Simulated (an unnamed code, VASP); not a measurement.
One calculation of HgTe, two programs

INCAR

```
SYSTEM = HgTe
  PREC = Accurate
  ENCUT = 520
  EDIFF = 1E-6
  ISMEAR = 0
  SIGMA = 0.15
  LREAL = .False.
  LASPH = .True.
  NELM = 80
  ALGO = Normal
  ISIF = 2
  LWAVE = .False.
  LCHARG = .True.
  GGA = PS
  LELF = .True.
  LVHAR = .True.
  NBANDS = 16
```

File KPOINTS:

```
Automatic mesh
0
Gamma
  14 14 14
  0 0 0
```

Contents of POSCAR:

```
HgTe
1.0
    1.2604283078      3.9613461103      3.9613461103
    3.9613461103      1.2604283078      3.9613461103
    3.9613461103      3.9613461103      1.2604283078
Hg Te
1 1
Direct
    0.0000000000      0.0000000000      0.0000000000
    0.7500000000      0.7500000000      0.7500000000
```

Input for the unnamed code:

```yaml
crystal:
  lattice:
    - [1.2604283078, 3.9613461103, 3.9613461103]
    - [3.9613461103, 1.2604283078, 3.9613461103]
    - [3.9613461103, 3.9613461103, 1.2604283078]
  atoms:
    - { symbol: Hg, position: [0.0, 0.0, 0.0] }
    - { symbol: Te, position: [0.75, 0.75, 0.75] }
basis:
  ecutwfc: 420
kpoints:
  mp_grid: { grid: [14, 14, 14] }
hamiltonian:
  xc: pbesol
scf:
  occupations: { method: gaussian, width: 0.15 }
output:
  forces: true
  stress: true
  eigenvalues: true
```

Alike in both runs: task single point; functional PBEsol; k mesh 14 × 14 × 14; occupations gaussian, width 0.15 eV; no spin polarisation.

```csv
,VASP,unnamed code
version,VASP 6.6.1,unnamed code
potentials or method,"VASP PAW PBE potentials, release 64 (Hg, Te), cutoff 520 eV","scalar-relativistic, plane waves, PAW"
valence electrons in the cell,18,36
```

VASP gave:

```
gap on the k mesh at the Fermi level (eV)                     : none
pressure (GPa)                                                : 14.1
traceless stress, the component that is largest in VASP (GPa) : -5.24
rms of the force components (eV/Å)                            : 1.389
```

Q: Which values does the unnamed code return?

A: gap on the k mesh at the Fermi level (eV): none; pressure (GPa): 13.7; traceless stress, the component that is largest in VASP (GPa): -5.16; rms of the force components (eV/Å): 1.345.

VASP's potentials were made for PBE, not for PBEsol. Atom by atom the forces differ by 0.043 eV/Å (rms over components). A gap of «none» marks a metal or a gap that the smearing closes. VASP's potentials hold 18 valence electrons a cell and the unnamed code's 36, so a difference there can come from the potentials and not from the codes.

Spin-orbit coupling is off throughout.

Run times:

- unnamed code: 29 s of wall time on 1 thread of an Intel Xeon at 2.7 GHz, started by `dft run input.yaml --threads 1 --pin off --max-ram 2560MiB --backend cpu --events-out ev --progress --plain --runs-dir out`.

Each time is that of a single run on a shared host, so it is rough. A time includes anything else that the run computed. The unnamed code was a development build. These times show the scale of the cost.
